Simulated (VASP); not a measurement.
# MnGa3 (Fm-3m) in VASP: a series of runs

Runs on MnGa3. Level: PBE. Tasks: single point.

Program: VASP 6.6.1. These are calculated values, not measurements. Logs are shortened: lines on timing, memory, paths and dates and some standing lists are left out, and cuts for length are marked.

## 1. The cell of the first run

Symmetry: Fm-3m, No. 225, cubic system. The conventional cell has a = 6.493 Å, b = 6.493 Å, c = 6.493 Å, α = 90.00°, β = 90.00°, γ = 90.00°. Within 3.7 Å of Ga (site symmetry -43m) lie 10 Ga at 2.81 to 3.25 Å and 4 Mn at 2.81 Å. Ga (site symmetry m-3m) has 8 Ga at 2.81 Å and 6 Mn at 3.25 Å within 3.7 Å. Within 3.7 Å of Mn (site symmetry m-3m) lie 14 Ga at 2.81 to 3.25 Å.

## 2. Single point, PBE, collinear spin, ferromagnetic start

File INCAR:

```
PREC     = Accurate       # precision mode
ENCUT    = 520            # plane-wave cutoff, eV
EDIFF    = 1E-6           # SCF threshold, eV
ISMEAR   = 0              # smearing method
SIGMA    = 0.1            # smearing width, eV
LREAL    = F              # projectors in reciprocal space
LASPH    = T              # aspherical terms in the spheres
NELM     = 150            # most SCF steps
ALGO     = Normal         # electronic algorithm
ISIF     = 2              # what is computed and relaxed
LWAVE    = F              # write WAVECAR
LCHARG   = T              # write CHGCAR
ISPIN    = 2              # spin polarisation
MAGMOM   = 0 0 0 3.73     # initial moments
LORBIT   = 11             # projections on sites
LMAXMIX  = 4              # l up to which the mixer works
GGA      = PE             # functional
LELF     = T              # ELF
LVHAR    = T            
NBANDS   = 38             # bands
```

File KPOINTS:

```
Automatic mesh
0
Gamma
  12 12 12
```

File POSCAR:

```
MnGa3
1.0
    0.0000000000      3.2467030344      3.2467030344
    3.2467030344      0.0000000000      3.2467030344
    3.2467030344      3.2467030344      0.0000000000
Ga Mn
3 1
Direct
    0.2500000000      0.2500000000      0.2500000000
    0.7500000000      0.7500000000      0.7500000000
    0.5000000000      0.5000000000      0.5000000000
    0.0000000000      0.0000000000      0.0000000000
```

Potentials or basis: VASP PAW PBE potentials, release 64 (Ga_d, Mn_pv).

Command:

```sh
cat potpaw_PBE.64/Ga_d/POTCAR potpaw_PBE.64/Mn_pv/POTCAR > POTCAR
mpirun -np 1 vasp_std > vasp.out
```

OUTCAR:

```text
PREC = Accurate
   ENCUT = 520
   EDIFF = 1E-6
   ISMEAR = 0
   LREAL = F
   LASPH = T
   NELM = 150
   ISIF = 2
   ISPIN = 2
   LORBIT = 11
   GGA = PE

 ion  position               nearest neighbor table
   1  0.250  0.250  0.250-   4 2.81   3 2.81   4 2.81   3 2.81   4 2.81   4 2.81   3 2.81   3 2.81

   2  0.750  0.750  0.750-   3 2.81   3 2.81   4 2.81   4 2.81   3 2.81   3 2.81   4 2.81   4 2.81

   3  0.500  0.500  0.500-   1 2.81   1 2.81   2 2.81   2 2.81   1 2.81   1 2.81   2 2.81   2 2.81

   4  0.000  0.000  0.000-   2 2.81   1 2.81   2 2.81   1 2.81   2 2.81   2 2.81   1 2.81   1 2.81

  LATTYP: Found a face centered cubic cell.
 ALAT       =     6.4934060688

  Lattice vectors:

 A1 = (   0.0000000000,   3.2467030344,   3.2467030344)
 A2 = (   3.2467030344,   0.0000000000,   3.2467030344)
 A3 = (   3.2467030344,   3.2467030344,   0.0000000000)

Analysis of symmetry for initial positions (statically):
=====================================================================
 Subroutine PRICEL returns:
 Original cell was already a primitive cell.

 Routine SETGRP: Setting up the symmetry group for a
 face centered cubic supercell.

 Subroutine GETGRP returns: Found 48 space group operations
 (whereof 48 operations were pure point group operations)
 out of a pool of 48 trial point group operations.

The static configuration has the point symmetry O_h .

Analysis of symmetry for dynamics (positions and initial velocities):
=====================================================================
 Subroutine PRICEL returns:
 Original cell was already a primitive cell.

 Routine SETGRP: Setting up the symmetry group for a
 face centered cubic supercell.

 Subroutine GETGRP returns: Found 48 space group operations
 (whereof 48 operations were pure point group operations)
 out of a pool of 48 trial point group operations.

The dynamic configuration has the point symmetry O_h .

Analysis of structural, dynamic, and magnetic symmetry:
=====================================================================
 Subroutine PRICEL returns:
 Original cell was already a primitive cell.

 Routine SETGRP: Setting up the symmetry group for a
 face centered cubic supercell.

 Subroutine GETGRP returns: Found 48 space group operations
 (whereof 48 operations were pure point group operations)
 out of a pool of 48 trial point group operations.

The overall configuration has the point symmetry O_h .

 Subroutine INISYM returns: Found 48 space group operations
 (whereof 48 operations are pure point group operations),
 and found     1 'primitive' translations

----------------------------------------------------------------------------------------

                                     Primitive cell

  volume of cell :      68.4475

  direct lattice vectors                    reciprocal lattice vectors
     0.000000000  3.246703034  3.246703034    -0.154002382  0.154002382  0.154002382
     3.246703034  0.000000000  3.246703034     0.154002382 -0.154002382  0.154002382
     3.246703034  3.246703034  0.000000000     0.154002382  0.154002382 -0.154002382

  length of vectors
     4.591531464  4.591531464  4.591531464     0.266739950  0.266739950  0.266739950

  position of ions in fractional coordinates (direct lattice)
     0.250000000  0.250000000  0.250000000
     0.750000000  0.750000000  0.750000000
     0.500000000  0.500000000  0.500000000
     0.000000000  0.000000000  0.000000000

  ion indices of the primitive-cell ions
   primitive index   ion index
                 1           1
                 2           2
                 3           3
                 4           4

----------------------------------------------------------------------------------------

 KPOINTS: Automatic mesh

Automatic generation of k-mesh.
 Grid dimensions read from file:
 generate k-points for:   12   12   12

 Generating k-lattice:

  Cartesian coordinates                     Fractional coordinates (reciprocal lattice)
    -0.012833532  0.012833532  0.012833532     0.083333333  0.000000000  0.000000000
     0.012833532 -0.012833532  0.012833532     0.000000000  0.083333333  0.000000000
     0.012833532  0.012833532 -0.012833532     0.000000000  0.000000000  0.083333333

  Length of vectors
     0.022228329  0.022228329  0.022228329

  Shift w.r.t. Gamma in fractional coordinates (k-lattice)
     0.000000000  0.000000000  0.000000000

 Subroutine IBZKPT returns following result:
 ===========================================

 Found     72 irreducible k-points:

 Following reciprocal coordinates:
            Coordinates               Weight
  0.000000  0.000000  0.000000      1.000000
  0.083333  0.000000  0.000000      8.000000
  0.166667  0.000000  0.000000      8.000000
  0.250000  0.000000  0.000000      8.000000
  0.333333  0.000000  0.000000      8.000000
  0.416667  0.000000  0.000000      8.000000
[... 16 lines left out ...]
  0.500000  0.166667  0.000000     24.000000
 -0.416667  0.166667  0.000000     24.000000
 [... further k-points ...]
   k-points           NKPTS =     72   k-points in BZ     NKDIM =     72   number of bands    NBANDS=     38
   number of dos      NEDOS =    301   number of ions     NIONS =      4
   total plane-waves  NPLWV =  46656
   dimension x,y,z NGX =    36 NGY =   36 NGZ =   36
   dimension x,y,z NGXF=    72 NGYF=   72 NGZF=   72
   ions per type =               3   1
   NGX,Y,Z   is equivalent  to a cutoff of  13.03, 13.03, 13.03 a.u.
   NGXF,Y,Z  is equivalent  to a cutoff of  26.07, 26.07, 26.07 a.u.
 SYSTEM =  unknown system
   PREC   = accura    normal or accurate (medium, high low for compatibility)
   ISTART =      0    job   : 0-new  1-cont  2-samecut
   ICHARG =      2    charge: 1-file 2-atom 10-const
   ISPIN  =      2    spin polarized calculation?
   LNONCOLLINEAR =      F non collinear calculations
   LSORBIT =      F    spin-orbit coupling
   LASPH  =      T    aspherical Exc in radial PAW
   ENCUT  =  520.0 eV  38.22 Ry    6.18 a.u.   8.54  8.54  8.54*2*pi/ulx,y,z
   NELM   =    150;   NELMIN=  2; NELMDL= -5     # of ELM steps
   EDIFF  = 0.1E-05   stopping-criterion for ELM
   LREAL  =      F    real-space projection
   EDIFFG = 0.1E-04   stopping-criterion for IOM
   NSW    =      0    number of steps for IOM
   IBRION =     -1    ionic relax: 0-MD 1-quasi-New 2-CG
   NFREE  =      0    steps in history (QN), initial steepest desc. (CG)
   ISIF   =      2    stress and relaxation
   ISYM   =      2    0-nonsym 1-usesym 2-fastsym
   POTIM  = 0.5000    time-step for ionic-motion
   TEBEG  =    0.0;   TEEND  =   0.0 temperature during run
   PSTRESS=    0.0 pullay stress
   NELECT =      52.0000    total number of electrons
   NUPDOWN=      -1.0000    fix difference up-down
   EMIN   =  10.00;   EMAX   =-10.00  energy-range for DOS
   EFERMI =   0.00;   METHOD = LEGACY
   ISMEAR =     0;   SIGMA  =   0.10  broadening in eV -4-tet -1-fermi 0-gaus
   EFERMI_NEDOS =   21; number of points for ismear=-14 and -15
   IALGO  =     38    algorithm
   IMIX   =      4    mixing-type and parameters
     AMIX     =   0.40;   BMIX     =  1.00
     AMIX_MAG =   1.60;   BMIX_MAG =  1.00
  volume/ion in A,a.u.               =      17.11       115.48
  Fermi-wavevector in a.u.,A,eV,Ry     =   1.493792  2.822857 30.360226  2.231414
  Thomas-Fermi vector in A             =   2.606147
   LORBIT       =     11    0 simple, 1 ext, 2 COOP (PROOUT), +10 PAW based schemes
   GGA     = PE    functional components
   LHFCALC =     F    Hartree Fock is set to
   AEXX    =    0.0000 exact exchange contribution
   IVDW    =     0    specifies the selected vdW correction
   LEPSILON=     F    determine dielectric tensor
   LRPA    =     F    only Hartree local field effects (RPA)
 spin polarized calculation
 Gauss-broadening in eV      SIGMA  =   0.10
  energy-cutoff  :      520.00
  volume of cell :       68.45
 maximum number of plane-waves:      1868
 NGX is ok and might be reduce to    36
   NGX = 17   NGY = 17   NGZ = 17

 number of electron      51.9999983 magnetization       3.7449553

 Free energy of the ion-electron system (eV)
  ---------------------------------------------------
  ext. energy  EPLUGINS =         0.00000000
  ---------------------------------------------------
  free energy    TOTEN  =       -16.98358513 eV

  energy without entropy =      -16.97450289  energy(sigma->0) =      -16.97904401

 E-fermi :   6.5406     XC(G=0): -11.4618

 val. band max:        6.5361580237   @ k =  -0.3333   0.0833   0.0000
 cond. band min:       6.5418000918   @ k =   0.3333   0.0000   0.0000
 fundamental gap:      0.0056420681
 Fermi energy:         6.5405767863

 spin component 1

 k-point     1 :       0.0000    0.0000    0.0000
  band No.  band energies     occupation
      1     -43.5426      1.00000
      2     -43.5426      1.00000
      3     -43.5426      1.00000
      4      -8.5606      1.00000
      5      -8.5606      1.00000
      6      -8.5267      1.00000
[... 30 lines left out ...]
     37      13.7387      0.00000
     38      13.7387      0.00000
[... 941 lines left out ...]
     37      16.2567      0.00000
     38      16.6378      0.00000

 [... further k-points ...]

 spin component 2

 k-point     1 :       0.0000    0.0000    0.0000
  band No.  band energies     occupation
      1     -39.7544      1.00000
      2     -39.7544      1.00000
      3     -39.7544      1.00000
      4      -8.5596      1.00000
      5      -8.5596      1.00000
      6      -8.5267      1.00000
[... 30 lines left out ...]
     37      14.3336      0.00000
     38      14.3336      0.00000
[... 941 lines left out ...]
     37      16.5197      0.00000
     38      16.8834      0.00000

 [... further k-points ...]

------------------------ aborting loop because EDIFF is reached ----------------------------------------

  FORCE on cell =-STRESS in cart. coord.  units (eV):
  Direction    XX          YY          ZZ          XY          YZ          ZX
  --------------------------------------------------------------------------------------
  -------------------------------------------------------------------------------------
  Total        0.0264572      0.0264572      0.0264572      0.0000000      0.0000000     -0.0000000
  in kB        0.6192933      0.6192933      0.6192933      0.0000000      0.0000000     -0.0000000
  external PRESSURE =       0.6192933 kB  Pullay stress =       0.0000000 kB

 VOLUME and BASIS-vectors are now :
 -----------------------------------------------------------------------------
  energy-cutoff  :      520.00
  volume of cell :       68.45
      direct lattice vectors                 reciprocal lattice vectors
     0.000000000  3.246703034  3.246703034    -0.154002382  0.154002382  0.154002382
     3.246703034  0.000000000  3.246703034     0.154002382 -0.154002382  0.154002382
     3.246703034  3.246703034  0.000000000     0.154002382  0.154002382 -0.154002382

 POSITION                                       TOTAL-FORCE (eV/Angst)
 -----------------------------------------------------------------------------------
      1.62335      1.62335      1.62335        -0.000000     -0.000000     -0.000000
      4.87005      4.87005      4.87005         0.000000      0.000000      0.000000
      3.24670      3.24670      3.24670        -0.000000     -0.000000     -0.000000
      0.00000      0.00000      0.00000        -0.000000     -0.000000     -0.000000
 -----------------------------------------------------------------------------------
    total drift:                                0.000000      0.000000      0.000000

  FREE ENERGIE OF THE ION-ELECTRON SYSTEM (eV)
  ---------------------------------------------------
  free  energy   TOTEN  =       -16.9835851266 eV

  energy  without entropy=      -16.9745028877  energy(sigma->0) =      -16.97904401

 total charge

# of ion       s       p       d       tot
------------------------------------------
    1        0.989   0.633   9.966  11.588
    2        0.989   0.633   9.966  11.588
    3        1.001   0.585   9.977  11.562
    4        0.292   6.158   5.001  11.450
--------------------------------------------------
tot          3.271   8.009  34.909  46.190

 magnetization (x)

# of ion       s       p       d       tot
------------------------------------------
    1        0.007  -0.038   0.005  -0.026
    2        0.007  -0.038   0.005  -0.026
    3        0.034  -0.034   0.000  -0.000
    4        0.028   0.045   3.544   3.617
--------------------------------------------------
tot          0.075  -0.066   3.555   3.565
```

Run time: 10 min. Hardware: 1 thread of Intel Xeon 8259CL, shared host; peak memory 0.43 GiB.

What came out:

```yaml
Free_energy: -16.9836 eV
Pressure: 0.1 GPa
Net_moment: 3.74 μB per cell
Site_moments: Ga -0.03, -0.00 (each value once); Mn +3.62 μB
Valence_electrons_inside_the_program's_atomic_spheres: Ga 11.59, 11.56 (each value once); Mn 11.45
```

Levels at points of the mesh, in eV from the Fermi level:
Spin up:
| k point | band 26 | band 27 | band 28 | band 29 | band 30 | band 31 |
| --- | --- | --- | --- | --- | --- | --- |
| (0.00, 0.00, 0.00) | -0.06 | 0.55 | 0.55 | 0.55 | 1.60 | 1.60 |
| (0.50, 0.00, 0.00) | -2.23 | -0.05 | -0.05 | 0.34 | 0.34 | 1.02 |
| (0.50, 0.50, 0.00) | -2.64 | -2.62 | -1.49 | -0.99 | 6.34 | 6.34 |
Spin down:
```
           k point  band 21  band 22  band 23  band 24  band 25  band 26  band 27  band 28
(0.00, 0.00, 0.00)    -1.76    -1.76    -1.76     0.10     0.47     0.47     0.57     0.57
(0.50, 0.00, 0.00)    -2.27    -2.19    -2.19    -0.56     0.15     0.15     0.41     0.41
(0.50, 0.50, 0.00)    -5.03    -3.48    -3.48    -1.43     0.31     0.31     0.75     1.41
```

## 3. Single point, PBE

This run uses another cell than the first one, of 13.69 Å³/atom.

File INCAR:

```
PREC = Accurate
ENCUT = 520
EDIFF = 1E-6
ISMEAR = 0
SIGMA = 0.1
LREAL = F
LASPH = T
NELM = 60
ALGO = Fast
ISIF = 2
LWAVE = F
LCHARG = F
GGA = PE
NBANDS = 34
```

KPOINTS is that of step 2.

File POSCAR:

```
MnGa3
1.0
    0.0000000000      3.0139721101      3.0139721101
    3.0139721101      0.0000000000      3.0139721101
    3.0139721101      3.0139721101      0.0000000000
Ga Mn
3 1
Direct
    0.2500000000      0.2500000000      0.2500000000
    0.7500000000      0.7500000000      0.7500000000
    0.5000000000      0.5000000000      0.5000000000
    0.0000000000      0.0000000000      0.0000000000
```

Potentials or basis: VASP PAW PBE potentials, release 64 (Ga_d, Mn_pv).

Command:

```sh
cat potpaw_PBE.64/Ga_d/POTCAR potpaw_PBE.64/Mn_pv/POTCAR > POTCAR
mpirun -np 1 vasp_std > vasp.out
```

OUTCAR:

```text
PREC = Accurate
   ENCUT = 520
   EDIFF = 1E-6
   ISMEAR = 0
   LREAL = F
   LASPH = T
   NELM = 60
   ISIF = 2
   GGA = PE

 ion  position               nearest neighbor table
   1  0.250  0.250  0.250-   4 2.61   4 2.61   4 2.61   3 2.61   4 2.61   3 2.61   3 2.61   3 2.61

   2  0.750  0.750  0.750-   3 2.61   3 2.61   3 2.61   3 2.61   4 2.61   4 2.61   4 2.61   4 2.61

   3  0.500  0.500  0.500-   1 2.61   1 2.61   1 2.61   1 2.61   2 2.61   2 2.61   2 2.61   2 2.61
[... 1091 lines left out ...]
  FORCE on cell =-STRESS in cart. coord.  units (eV):
  Direction    XX          YY          ZZ          XY          YZ          ZX
  --------------------------------------------------------------------------------------
  -------------------------------------------------------------------------------------
  Total        3.5461599      3.5461599      3.5461599      0.0000000      0.0000000     -0.0000000
  in kB      103.7579102    103.7579102    103.7579102      0.0000000      0.0000000     -0.0000000
  external PRESSURE =     103.7579102 kB  Pullay stress =       0.0000000 kB

 VOLUME and BASIS-vectors are now :
 -----------------------------------------------------------------------------
  energy-cutoff  :      520.00
  volume of cell :       54.76
      direct lattice vectors                 reciprocal lattice vectors
     0.000000000  3.013972110  3.013972110    -0.165894037  0.165894037  0.165894037
     3.013972110  0.000000000  3.013972110     0.165894037 -0.165894037  0.165894037
     3.013972110  3.013972110  0.000000000     0.165894037  0.165894037 -0.165894037

 POSITION                                       TOTAL-FORCE (eV/Angst)
 -----------------------------------------------------------------------------------
      1.50699      1.50699      1.50699         0.000000      0.000000      0.000000
      4.52096      4.52096      4.52096        -0.000000     -0.000000     -0.000000
      3.01397      3.01397      3.01397         0.000000     -0.000000      0.000000
      0.00000      0.00000      0.00000         0.000000     -0.000000      0.000000
 -----------------------------------------------------------------------------------
    total drift:                                0.000000     -0.000000      0.000000

  FREE ENERGIE OF THE ION-ELECTRON SYSTEM (eV)
  ---------------------------------------------------
  free  energy   TOTEN  =       -15.9221819355 eV

  energy  without entropy=      -15.9016407426  energy(sigma->0) =      -15.91191134
```

stdout:

```text
POSCAR found type information on POSCAR GaMn
 POSCAR found :  2 types and       4 ions
 scaLAPACK will be used
 LDA part: xc-table for (Slater+PW92), standard interpolation
 POSCAR, INCAR and KPOINTS ok, starting setup
 FFT: planning ... GRIDC
 FFT: planning ... GRID_SOFT
 FFT: planning ... GRID
 WAVECAR not read
 entering main loop
```

Wall time 54 s (1 thread of Intel Xeon 6975P-C (Granite Rapids), shared host); peak memory 0.25 GiB.

What came out:

| Quantity | Value |
| --- | --- |
| Free energy | -15.9222 eV |
| Pressure | 10.4 GPa |
| Band gap on the k mesh | zero (bands 26 and 27 overlap by 0.98 eV) |

Levels at points of the mesh, in eV from the Fermi level:
| k point | band 22 | band 23 | band 24 | band 25 | band 26 | band 27 | band 28 | band 29 | band 30 | band 31 |
| --- | --- | --- | --- | --- | --- | --- | --- | --- | --- | --- |
| (0.00, 0.00, 0.00) | -2.64 | -0.85 | -0.65 | -0.65 | 0.57 | 0.57 | 0.57 | 1.57 | 3.36 | 3.36 |
| (0.50, 0.00, 0.00) | -3.10 | -1.54 | -1.05 | -0.56 | -0.56 | 0.19 | 0.19 | 2.13 | 2.13 | 3.29 |
| (0.50, 0.50, 0.00) | -4.24 | -4.24 | -1.47 | -0.57 | -0.57 | -0.40 | 0.78 | 1.70 | 7.92 | 7.92 |

Caveat: the cell stands under pressure; the run has no spin polarisation.

(Continued in part 2 of 2.)
